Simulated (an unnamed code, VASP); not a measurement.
## BaOs3 in VASP and in the unnamed code

```
Ba Os
1.0
     4.16458    0.00000    0.00000
     0.00000    4.16458    0.00000
     0.00000    0.00000    4.16458
Ba Os
1 3
Cartesian
  0.0000 0.0000 0.0000
  0.0000 2.0823 2.0823
  2.0823 0.0000 2.0823
  2.0823 2.0823 0.0000
```

Alike in both runs: functional r2SCAN; k mesh 12 × 12 × 12; occupations gaussian, width 0.1 eV; no spin polarisation.

The unnamed code relaxed the structure, and its values are those at the end. VASP's run is a single point on that final structure, the one shown.

|  | VASP | unnamed code |
| --- | --- | --- |
| version | VASP 6.6.1 | unnamed code |
| potentials or method | VASP PAW PBE potentials, release 64 (Ba_sv, Os_sv_GW) | scalar-relativistic, plane waves, PAW |
| plane-wave cutoff (eV) | 620 | 500 |
| valence electrons in the cell | 58 | 58 |

|  | VASP | unnamed code | unnamed code less VASP |
| --- | --- | --- | --- |
| gap on the k mesh at the Fermi level (eV) | none | none | - |
| pressure (GPa) | 4.4 | 0.0 | -4.37 |

VASP's potentials were made for PBE, not for r2SCAN. A gap of «none» marks a metal or a gap that the smearing closes. One of these differences is far larger than is usual between the two programs; its cause wasn't traced.

Neither program's run includes spin-orbit coupling.

Run times:

|  | VASP | unnamed code |
| --- | --- | --- |
| wall time | not given | 105 s |
| run on | 1 core | 1 thread |
| processor | Intel Xeon 6975P-C (Granite Rapids) | Arm Neoverse V1 |
| launch command | `mpirun -np 1 vasp_std > vasp.out` | `dft run input.yaml --threads 1 --pin off --max-ram 2560MiB --backend cpu --events-out ev --progress --plain --runs-dir out` |

Each run was timed once on a host shared with other jobs, which can slow it. The unnamed code's time covers its whole relaxation, of 4 steps. The unnamed code was a development build. These times show the scale of the cost.
